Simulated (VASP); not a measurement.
# LiCNO (R3m) in VASP: single point with LDA

Aim: the single point of LiCNO with LDA.

Everything below comes from runs of VASP 6.6.1. Logs are shortened: lines on timing, memory, paths and dates and some standing lists are left out, and cuts for length are marked.

### 1 The cell of the first run

It takes space group R3m (No. 160, trigonal). The conventional cell has a = 3.288 Å, b = 3.288 Å, c = 14.286 Å, α = 90.00°, β = 90.00°, γ = 120.00°. Within 3.0 Å of Li (site symmetry 3m) lie 3 N at 2.18 Å and 3 O at 2.28 Å and 3 C at 2.96 Å. C (site symmetry 3m) has 1 N at 1.19 Å and 1 O at 1.23 Å within 1.6 Å. N (site symmetry 3m) has 1 C at 1.19 Å within 1.6 Å. O (site symmetry 3m) has 1 C at 1.23 Å within 1.6 Å.

### 2 Single point, LDA

Input file INCAR:

```
SYSTEM = LiCNO
PREC     = Accurate       ! precision mode
ENCUT    = 750            ! plane-wave cutoff, eV
EDIFF    = 1E-6           ! SCF threshold, eV
ISMEAR   = 0              ! smearing method
SIGMA    = 0.05           ! smearing width, eV
LREAL    = .FALSE.        ! projectors in reciprocal space
LASPH    = .TRUE.         ! aspherical terms in the spheres
NELM     = 120            ! most SCF steps
ALGO     = Normal         ! electronic algorithm
ISIF     = 2              ! what is computed and relaxed
LWAVE    = .FALSE.        ! write WAVECAR
LCHARG   = .FALSE.        ! write CHGCAR
GGA      = CA             ! functional
NBANDS   = 17             ! bands
GGA_COMPAT= .FALSE.
```

Input file KPOINTS:

```
Automatic mesh
0
G
  9 9 9
  0 0 0
```

Input file POSCAR:

```
LiCNO
1.0
    1.6439881806      0.9491570186      4.7620539288
   -1.6439881806      0.9491570186      4.7620539288
    0.0000000000     -1.8983140372      4.7620539288
Li C N O
1 1 1 1
Direct
    0.0052590000      0.0052590000      0.0052590000
    0.4974620000      0.4974620000      0.4974620000
    0.4139600000      0.4139600000      0.4139600000
    0.5833190000      0.5833190000      0.5833190000
```

Potentials or basis: VASP PAW LDA potentials, release 64 (Li_sv, C, N, O).

Run with:

```
$ cat potpaw_LDA.64/Li_sv/POTCAR potpaw_LDA.64/C/POTCAR potpaw_LDA.64/N/POTCAR potpaw_LDA.64/O/POTCAR > POTCAR
$ mpirun -np 1 vasp_std > vasp.out
```

OUTCAR:

```text
SYSTEM = LiCNO
   PREC = Accurate
   ENCUT = 750
   EDIFF = 1E-6
   ISMEAR = 0
   LREAL = .FALSE.
   LASPH = .TRUE.
   NELM = 120
   ISIF = 2
   GGA = CA

 ion  position               nearest neighbor table
   1  0.005  0.005  0.005-   3 2.18   3 2.18   3 2.18   4 2.28   4 2.28   4 2.28
   2  0.497  0.497  0.497-   3 1.19   4 1.23
   3  0.414  0.414  0.414-   2 1.19   1 2.18   1 2.18   1 2.18
   4  0.583  0.583  0.583-   2 1.23   1 2.28   1 2.28   1 2.28

  LATTYP: Found a trigonal (rhomboedric) cell.
 ALAT       =     5.1264757685
 COS(alpha) =     0.7943211859

  Lattice vectors:

 A1 = (   1.6439881806,   0.9491570186,   4.7620539288)
 A2 = (  -1.6439881806,   0.9491570186,   4.7620539288)
 A3 = (   0.0000000000,  -1.8983140372,   4.7620539288)

Analysis of symmetry for initial positions (statically):
=====================================================================
 Subroutine PRICEL returns:
 Original cell was already a primitive cell.

 Routine SETGRP: Setting up the symmetry group for a
 trigonal (rhombohedral) supercell.

 Subroutine GETGRP returns: Found  6 space group operations
 (whereof  6 operations were pure point group operations)
 out of a pool of 12 trial point group operations.

The static configuration has the point symmetry C_3v.

Analysis of symmetry for dynamics (positions and initial velocities):
=====================================================================
 Subroutine PRICEL returns:
 Original cell was already a primitive cell.

 Routine SETGRP: Setting up the symmetry group for a
 trigonal (rhombohedral) supercell.

 Subroutine GETGRP returns: Found  6 space group operations
 (whereof  6 operations were pure point group operations)
 out of a pool of 12 trial point group operations.

The dynamic configuration has the point symmetry C_3v.

 Subroutine INISYM returns: Found  6 space group operations
 (whereof  6 operations are pure point group operations),
 and found     1 'primitive' translations

----------------------------------------------------------------------------------------

                                     Primitive cell

  volume of cell :      44.5843

  direct lattice vectors                    reciprocal lattice vectors
     1.643988181  0.949157019  4.762053929     0.304138440  0.175594410  0.069997807
    -1.643988181  0.949157019  4.762053929    -0.304138440  0.175594410  0.069997807
     0.000000000 -1.898314037  4.762053929     0.000000000 -0.351188820  0.069997807

  length of vectors
     5.126475768  5.126475768  5.126475768     0.358096747  0.358096747  0.358096747

  position of ions in fractional coordinates (direct lattice)
     0.005259000  0.005259000  0.005259000
     0.497462000  0.497462000  0.497462000
     0.413960000  0.413960000  0.413960000
     0.583319000  0.583319000  0.583319000

  ion indices of the primitive-cell ions
   primitive index   ion index
                 1           1
                 2           2
                 3           3
                 4           4

----------------------------------------------------------------------------------------

 KPOINTS: Automatic mesh

Automatic generation of k-mesh.
 Grid dimensions read from file:
 generate k-points for:    9    9    9

 Generating k-lattice:

  Cartesian coordinates                     Fractional coordinates (reciprocal lattice)
     0.033793160  0.019510490  0.007777534     0.111111111  0.000000000 -0.000000000
    -0.033793160  0.019510490  0.007777534     0.000000000  0.111111111 -0.000000000
     0.000000000 -0.039020980  0.007777534    -0.000000000 -0.000000000  0.111111111

  Length of vectors
     0.039788527  0.039788527  0.039788527

  Shift w.r.t. Gamma in fractional coordinates (k-lattice)
     0.000000000  0.000000000  0.000000000

 Subroutine IBZKPT returns following result:
 ===========================================

 Found     85 irreducible k-points:

 Following reciprocal coordinates:
            Coordinates               Weight
  0.000000  0.000000  0.000000      1.000000
  0.111111  0.000000  0.000000      6.000000
  0.222222 -0.000000  0.000000      6.000000
  0.333333  0.000000  0.000000      6.000000
  0.444444 -0.000000  0.000000      6.000000
  0.111111  0.111111  0.000000      6.000000
[... 16 lines left out ...]
 -0.333333  0.333333  0.000000      6.000000
  0.444444  0.444444  0.000000      6.000000
 [... further k-points ...]
   k-points           NKPTS =     85   k-points in BZ     NKDIM =     85   number of bands    NBANDS=     17
   number of dos      NEDOS =    301   number of ions     NIONS =      4
   total plane-waves  NPLWV = 110592
   dimension x,y,z NGX =    48 NGY =   48 NGZ =   48
   dimension x,y,z NGXF=    96 NGYF=   96 NGZF=   96
   ions per type =               1   1   1   1
   NGX,Y,Z   is equivalent  to a cutoff of  15.57, 15.57, 15.57 a.u.
   NGXF,Y,Z  is equivalent  to a cutoff of  31.13, 31.13, 31.13 a.u.
 SYSTEM =  LiCNO
   PREC   = accura    normal or accurate (medium, high low for compatibility)
   ISTART =      0    job   : 0-new  1-cont  2-samecut
   ICHARG =      2    charge: 1-file 2-atom 10-const
   ISPIN  =      1    spin polarized calculation?
   LNONCOLLINEAR =      F non collinear calculations
   LSORBIT =      F    spin-orbit coupling
   LASPH  =      T    aspherical Exc in radial PAW
   ENCUT  =  750.0 eV  55.12 Ry    7.42 a.u.  11.45 11.45 11.45*2*pi/ulx,y,z
   NELM   =    120;   NELMIN=  2; NELMDL= -5     # of ELM steps
   EDIFF  = 0.1E-05   stopping-criterion for ELM
   LREAL  =      F    real-space projection
   EDIFFG = 0.1E-04   stopping-criterion for IOM
   NSW    =      0    number of steps for IOM
   IBRION =     -1    ionic relax: 0-MD 1-quasi-New 2-CG
   NFREE  =      0    steps in history (QN), initial steepest desc. (CG)
   ISIF   =      2    stress and relaxation
   ISYM   =      2    0-nonsym 1-usesym 2-fastsym
   POTIM  = 0.5000    time-step for ionic-motion
   TEBEG  =    0.0;   TEEND  =   0.0 temperature during run
   PSTRESS=    0.0 pullay stress
   NELECT =      18.0000    total number of electrons
   NUPDOWN=      -1.0000    fix difference up-down
   EMIN   =  10.00;   EMAX   =-10.00  energy-range for DOS
   EFERMI =   0.00;   METHOD = LEGACY
   ISMEAR =     0;   SIGMA  =   0.05  broadening in eV -4-tet -1-fermi 0-gaus
   EFERMI_NEDOS =   21; number of points for ismear=-14 and -15
   IALGO  =     38    algorithm
   IMIX   =      4    mixing-type and parameters
     AMIX     =   0.40;   BMIX     =  1.00
     AMIX_MAG =   1.60;   BMIX_MAG =  1.00
  volume/ion in A,a.u.               =      11.15        75.22
  Fermi-wavevector in a.u.,A,eV,Ry     =   1.209962  2.286496 19.919023  1.464007
  Thomas-Fermi vector in A             =   2.345523
   LORBIT       =      0    0 simple, 1 ext, 2 COOP (PROOUT), +10 PAW based schemes
   GGA     = CA    functional components
   LHFCALC =     F    Hartree Fock is set to
   AEXX    =    0.0000 exact exchange contribution
   IVDW    =     0    specifies the selected vdW correction
   LEPSILON=     F    determine dielectric tensor
   LRPA    =     F    only Hartree local field effects (RPA)
 non-spin polarized calculation
 Gauss-broadening in eV      SIGMA  =   0.05
  energy-cutoff  :      750.00
  volume of cell :       44.58
 maximum number of plane-waves:      2109
 NGX is ok and might be reduce to    48
   NGX = 23   NGY = 23   NGZ = 23

 number of electron      17.9999998 magnetization

 Free energy of the ion-electron system (eV)
  ---------------------------------------------------
  ext. energy  EPLUGINS =         0.00000000
  ---------------------------------------------------
  free energy    TOTEN  =       -30.74542084 eV

  energy without entropy =      -30.74542084  energy(sigma->0) =      -30.74542084

 E-fermi :   0.0694     XC(G=0):  -9.5372

 val. band max:       -0.1769470226   @ k =   0.4444   0.4444   0.4444
 cond. band min:       4.2879697836   @ k =   0.0000   0.0000   0.0000
 fundamental gap:      4.4649168062
 Fermi energy:         0.0694463191

 k-point     1 :       0.0000    0.0000    0.0000
  band No.  band energies     occupation
      1     -42.2755      2.00000
      2     -20.9562      2.00000
      3     -16.2662      2.00000
      4      -7.3351      2.00000
      5      -4.0360      2.00000
      6      -4.0360      2.00000
[... 9 lines left out ...]
     16      14.6067      0.00000
     17      14.6067      0.00000

 k-point     2 :       0.1111    0.0000    0.0000
  band No.  band energies     occupation
      1     -42.2746      2.00000
      2     -20.9324      2.00000
      3     -16.2341      2.00000
      4      -7.2858      2.00000
      5      -4.2965      2.00000
      6      -4.0748      2.00000
[... 9 lines left out ...]
     16      14.1225      0.00000
     17      14.6458      0.00000

 k-point     3 :       0.2222   -0.0000    0.0000
  band No.  band energies     occupation
      1     -42.2723      2.00000
      2     -20.8712      2.00000
      3     -16.1505      2.00000
      4      -7.1559      2.00000
      5      -4.8867      2.00000
      6      -4.1710      2.00000
[... 9 lines left out ...]
     16      13.7369      0.00000
     17      14.6654      0.00000

 k-point     4 :       0.3333    0.0000    0.0000
  band No.  band energies     occupation
      1     -42.2698      2.00000
      2     -20.8005      2.00000
      3     -16.0510      2.00000
      4      -6.9954      2.00000
      5      -5.4858      2.00000
      6      -4.2769      2.00000
[... 9 lines left out ...]
     16      13.6930      0.00000
     17      14.6070      0.00000

 k-point     5 :       0.4444   -0.0000    0.0000
  band No.  band energies     occupation
      1     -42.2681      2.00000
      2     -20.7536      2.00000
      3     -15.9832      2.00000
      4      -6.8767      2.00000
      5      -5.8566      2.00000
      6      -4.3442      2.00000
[... 9 lines left out ...]
     16      13.5090      0.00000
     17      14.5394      0.00000

 k-point     6 :       0.1111    0.1111    0.0000
  band No.  band energies     occupation
      1     -42.2746      2.00000
      2     -20.9317      2.00000
      3     -16.2369      2.00000
      4      -7.2682      2.00000
      5      -4.2826      2.00000
      6      -4.0952      2.00000
[... 9 lines left out ...]
     16      14.2046      0.00000
     17      14.5591      0.00000
[... 281 lines left out ...]
 k-point    21 :       0.4444    0.3333    0.0000
  band No.  band energies     occupation
      1     -42.2685      2.00000
      2     -20.7593      2.00000
      3     -16.0218      2.00000
      4      -6.7415      2.00000
      5      -5.6351      2.00000
      6      -4.6015      2.00000
[... 9 lines left out ...]
     16      13.6506      0.00000
     17      15.3465      0.00000

 k-point    22 :      -0.4444    0.3333   -0.0000
  band No.  band energies     occupation
      1     -42.2674      2.00000
      2     -20.7286      2.00000
      3     -15.9726      2.00000
      4      -6.6746      2.00000
      5      -5.6169      2.00000
      6      -4.9786      2.00000
[... 9 lines left out ...]
     16      13.4660      0.00000
     17      15.8209      0.00000

 k-point    23 :      -0.3333    0.3333    0.0000
  band No.  band energies     occupation
      1     -42.2669      2.00000
      2     -20.7178      2.00000
      3     -15.9472      2.00000
      4      -6.7012      2.00000
      5      -5.3933      2.00000
      6      -5.3143      2.00000
[... 9 lines left out ...]
     16      13.2171      0.00000
     17      15.7920      0.00000

 k-point    24 :       0.4444    0.4444    0.0000
  band No.  band energies     occupation
      1     -42.2681      2.00000
      2     -20.7470      2.00000
      3     -16.0103      2.00000
      4      -6.6719      2.00000
      5      -5.8193      2.00000
      6      -4.5069      2.00000
[... 9 lines left out ...]
     16      13.7083      0.00000
     17      15.2612      0.00000

 [... further k-points ...]

------------------------ aborting loop because EDIFF is reached ----------------------------------------

  FORCE on cell =-STRESS in cart. coord.  units (eV):
  Direction    XX          YY          ZZ          XY          YZ          ZX
  --------------------------------------------------------------------------------------
  -------------------------------------------------------------------------------------
  Total       -1.1820306     -1.1820306     -2.2088342      0.0000000      0.0000000      0.0000000
  in kB      -42.4773097    -42.4773097    -79.3763991      0.0000000      0.0000000      0.0000000
  external PRESSURE =     -54.7770062 kB  Pullay stress =       0.0000000 kB

 VOLUME and BASIS-vectors are now :
 -----------------------------------------------------------------------------
  energy-cutoff  :      750.00
  volume of cell :       44.58
      direct lattice vectors                 reciprocal lattice vectors
     1.643988181  0.949157019  4.762053929     0.304138440  0.175594410  0.069997807
    -1.643988181  0.949157019  4.762053929    -0.304138440  0.175594410  0.069997807
     0.000000000 -1.898314037  4.762053929     0.000000000 -0.351188820  0.069997807

 POSITION                                       TOTAL-FORCE (eV/Angst)
 -----------------------------------------------------------------------------------
      0.00000      0.00000      0.07513         0.000000     -0.000000      0.062252
      0.00000      0.00000      7.10682         0.000000      0.000000      0.019472
      0.00000      0.00000      5.91390         0.000000     -0.000000      0.397418
      0.00000      0.00000      8.33339         0.000000     -0.000000     -0.479142
 -----------------------------------------------------------------------------------
    total drift:                                0.000000      0.000000      0.002151

  FREE ENERGIE OF THE ION-ELECTRON SYSTEM (eV)
  ---------------------------------------------------
  free  energy   TOTEN  =       -30.7454208416 eV

  energy  without entropy=      -30.7454208416  energy(sigma->0) =      -30.74542084
```

It took 2.8 min on 1 thread of Intel Xeon 8481C, shared host; peak memory 0.32 GiB.

Results:

```yaml
Free_energy: -30.7454 eV
Pressure: -5.5 GPa
Largest_force: 0.479 eV/Å
Band_gap_on_the_k_mesh: 4.46 eV (least direct gap 4.62 eV)
```

Forces in eV/Å, atoms in the order of the input:
```
Li   0.000  0.000  0.062
C    0.000  0.000  0.019
N    0.000  0.000  0.397
O    0.000  0.000 -0.479
```

Stress tensor (GPa, compression positive):
```
-4.25  0.00  0.00
 0.00 -4.25  0.00
 0.00  0.00 -7.94
```

Caveat: the cell stands under tension. A k mesh can miss the band edges.
